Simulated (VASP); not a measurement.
Set up this calculation in VASP 6.6.1, as the native input.

```
Task                   : single point
Functional             : PBEsol
Potentials or basis    : VASP PAW PBE potentials, release 64 (Sr_sv, Mn_pv, Ti_sv, O)
Cutoff                 : 520 eV
k mesh                 : 3 × 3 × 2
Occupations            : gaussian, width 0.05 eV
Spin                   : collinear spin, zero start
Starting moments       : [0.0, 0.0, 0.0, 0.0, 0.0, 0.0, 0.0, 0.0, 0.0, 0.0, 0.0, 0.0, 0.0, 0.0, 0.0, 0.0, 0.0, 0.0, 0.0, 0.0] μB
Fixed moment           : 0 μB
Hubbard terms          : Mn d U = 3.5 eV
Dipole correction      : no
Further INCAR settings : LREAL = Auto; ALGO = Normal; EDIFF = 1e-06; NBANDS = 100
```

The structure of Sr4Ti3MnO12 lies in POSCAR:

```
Sr4Ti3MnO12
1.0
    3.9033639000      3.9033639000      0.0000000000
   -3.9033639000      3.9033639000      0.0000000000
    0.0000000000      0.0000000000      7.8067278000
Sr Mn Ti O
4 1 3 12
Direct
    0.5000000000      0.0000000000      0.2472553929
    0.5000000000      0.0000000000      0.7527446071
    0.0000000000      0.5000000000      0.2472553929
    0.0000000000      0.5000000000      0.7527446071
    0.0000000000      1.0000000000      1.0000000000
    0.0000000000      1.0000000000      0.5000000000
    0.5000000000      0.5000000000      1.0000000000
    0.5000000000      0.5000000000      0.5000000000
    0.0000000000      1.0000000000      0.2458926305
    0.0000000000      1.0000000000      0.7541073695
    0.5000000000      0.5000000000      0.2488968831
    0.5000000000      0.5000000000      0.7511031169
    0.2467607490      0.7532392510      1.0000000000
    0.2498828414      0.7501171586      0.5000000000
    0.7532392510      0.2467607490      1.0000000000
    0.7501171586      0.2498828414      0.5000000000
    0.2467607490      0.2467607490      1.0000000000
    0.2498828414      0.2498828414      0.5000000000
    0.7532392510      0.7532392510      1.0000000000
    0.7501171586      0.7501171586      0.5000000000
```

The input as run:

INCAR

```
SYSTEM = Sr4Ti3MnO12
PREC     = Accurate       ! precision mode
ENCUT    = 520            ! plane-wave cutoff, eV
EDIFF    = 1E-6           ! SCF threshold, eV
ISMEAR   = 0              ! smearing method
SIGMA    = 0.05           ! smearing width, eV
LREAL    = Auto         
LASPH    = .True.         ! aspherical terms in the spheres
NELM     = 150            ! most SCF steps
ALGO     = Normal         ! electronic algorithm
ISIF     = 2              ! what is computed and relaxed
LWAVE    = .False.        ! write WAVECAR
LCHARG   = .False.        ! write CHGCAR
ISPIN    = 2              ! spin polarisation
MAGMOM   = 0 0 0 0 0 0 0 0 0 0 0 0 0 0 0 0 0 0 0 0 ! initial moments
LORBIT   = 11             ! projections on sites
NUPDOWN  = 0.0            ! fixed moment
LMAXMIX  = 4              ! l up to which the mixer works
LDAU     = .True.         ! DFT+U
LDAUTYPE = 2            
LDAUL    = -1 2 -1 -1     ! shell
LDAUU    = 0 3.5 0 0      ! U, eV
LDAUJ    = 0 0 0 0      
LDAUPRINT= 1            
GGA      = PS             ! functional
NBANDS   = 100            ! bands
```

KPOINTS

```
regular mesh
0
Gamma
  3 3 2
  0 0 0
```

Potentials or basis: VASP PAW PBE potentials, release 64 (Sr_sv, Mn_pv, Ti_sv, O).

Launch:

```bash
$ cat potpaw_PBE.64/Sr_sv/POTCAR potpaw_PBE.64/Mn_pv/POTCAR potpaw_PBE.64/Ti_sv/POTCAR potpaw_PBE.64/O/POTCAR > POTCAR
$ mpirun -np 1 vasp_std > vasp.out
```

Results of the run:

| Property | Result |
| --- | --- |
| Pressure | -5.5 GPa |
| Largest force | 0.265 eV/Å |
| Net moment | 0.00 μB per cell |
| Valence electrons inside the program's atomic spheres | Sr 7.96; Mn 11.70; Ti 10.31, 10.30, 10.33; O 4.99, 5.03 (each value once) |

Caveat: the k points lie up to 0.40 Å⁻¹ apart; the PAW data sets were made with another functional, which shifts forces and pressure a little; the total moment is fixed, so each spin has its own Fermi level.

Run time: 5.3 min on 1 thread of Intel(R) Xeon(R) 6975P-C (Granite Rapids), with other jobs on the host, peak memory 0.5 GiB.
